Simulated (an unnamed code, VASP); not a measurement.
## TiO2 in VASP and in the unnamed code

Contents of INCAR:

```
SYSTEM = TiO2
ALGO     = Normal         ! electronic algorithm
EDIFF    = 1E-7           ! SCF threshold, eV
ENCUT    = 520            ! plane-wave cutoff, eV
GGA      = PE             ! functional
ISIF     = 2              ! what is computed and relaxed
ISMEAR   = 0              ! smearing method
LASPH    = .True.         ! aspherical terms in the spheres
LCHARG   = .False.        ! write CHGCAR
LREAL    = .False.        ! projectors in reciprocal space
LWAVE    = .False.        ! write WAVECAR
NBANDS   = 33             ! bands
NELM     = 60             ! most SCF steps
PREC     = Accurate       ! precision mode
SIGMA    = 0.01           ! smearing width, eV
```

Contents of KPOINTS:

```
k-points
0
Gamma
  10 10 10
  0 0 0
```

The input POSCAR:

```
TiO2
1.0
   -1.8888988098      1.8888988098      4.7917154541
    1.8888988098     -1.8888988098      4.7917154541
    1.8888988098      1.8888988098     -4.7917154541
Ti O
2 4
Direct
    0.7500000000      0.2500000000      0.5000000000
    0.0000000000      0.0000000000      0.0000000000
    0.5427139634      0.0427139634      0.5000000000
    0.7927139634      0.7927139634      0.0000000000
    0.2072860366      0.2072860366      0.0000000000
    0.9572860366      0.4572860366      0.5000000000
```

Input for the unnamed code:

```yaml
crystal:
  lattice:
    - [-1.8888988098, 1.8888988098, 4.7917154541]
    - [1.8888988098, -1.8888988098, 4.7917154541]
    - [1.8888988098, 1.8888988098, -4.7917154541]
  atoms:
    - { symbol: Ti, position: [0.75, 0.25, 0.5] }
    - { symbol: Ti, position: [0.0, 0.0, 0.0] }
    - { symbol: O, position: [0.5427139634, 0.0427139634, 0.5] }
    - { symbol: O, position: [0.7927139634, 0.7927139634, 0.0] }
    - { symbol: O, position: [0.2072860366, 0.2072860366, 0.0] }
    - { symbol: O, position: [0.9572860366, 0.4572860366, 0.5] }
kpoints:
  mp_grid: { grid: [10, 10, 10] }
  band_path:
    path:
      - [0.0, 0.0, 0.0]
      - [0.0, 0.0, 0.5]
      - [0.25, 0.25, 0.25]
      - [0.0, 0.5, 0.0]
      - [0.5, 0.5, -0.5]
      - [0.2888485983, 0.7111514017, -0.2888485983]
      - [-0.2888485983, 0.2888485983, 0.2888485983]
      - [-0.0776971966, 0.0776971966, 0.5]
      - [0.5, 0.5, -0.0776971966]
      - [0.0, 0.0, 0.4375]
      - [0.3, 0.3, -0.3]
    npoints: 1
hamiltonian:
  xc: pbe
scf:
  occupations: { method: fixed }
  n_extra_bands: 5
output:
  forces: true
  stress: true
  eigenvalues: true
```

Alike in both runs: task single point; functional PBE; k mesh 10 × 10 × 10; no spin polarisation.

```csv
,VASP,unnamed code
version,VASP 6.6.1,unnamed code
potentials or method,"VASP PAW PBE potentials, release 64 (Ti_sv, O)","plane waves, PAW"
plane-wave cutoff (eV),520,420
occupations,"gaussian, width 0.01 eV",fixed
valence electrons in the cell,48,48
```

The unnamed code gave:

```
gap on the k mesh at the Fermi level (eV)                     : 2.16
pressure (GPa)                                                : 4.7
traceless stress, the component that is largest in VASP (GPa) : 0.29
rms of the force components (eV/Å)                            : 0.041
```

Question: Which values does VASP return?

Answer: gap on the k mesh at the Fermi level (eV): 2.14; pressure (GPa): 5.4; traceless stress, the component that is largest in VASP (GPa): 0.33; rms of the force components (eV/Å): 0.050.

Atom by atom the forces differ by 0.010 eV/Å (rms over components).

How long it took:

|  | VASP | unnamed code |
| --- | --- | --- |
| wall time | not given | 7.4 s |
| run on | 1 core | 2 threads |
| processor | Intel Xeon 8259CL | Arm Neoverse V1 |
| launch command | `mpirun -np 1 vasp_std > vasp.out` | `dft run input.yaml --threads 2 --pin off --max-ram 3686MiB --backend cpu --events-out ev --progress --plain --runs-dir out` |

Each run was timed once on a host shared with other jobs, which can slow it. A time includes anything else that the run computed. The unnamed code was a development build.
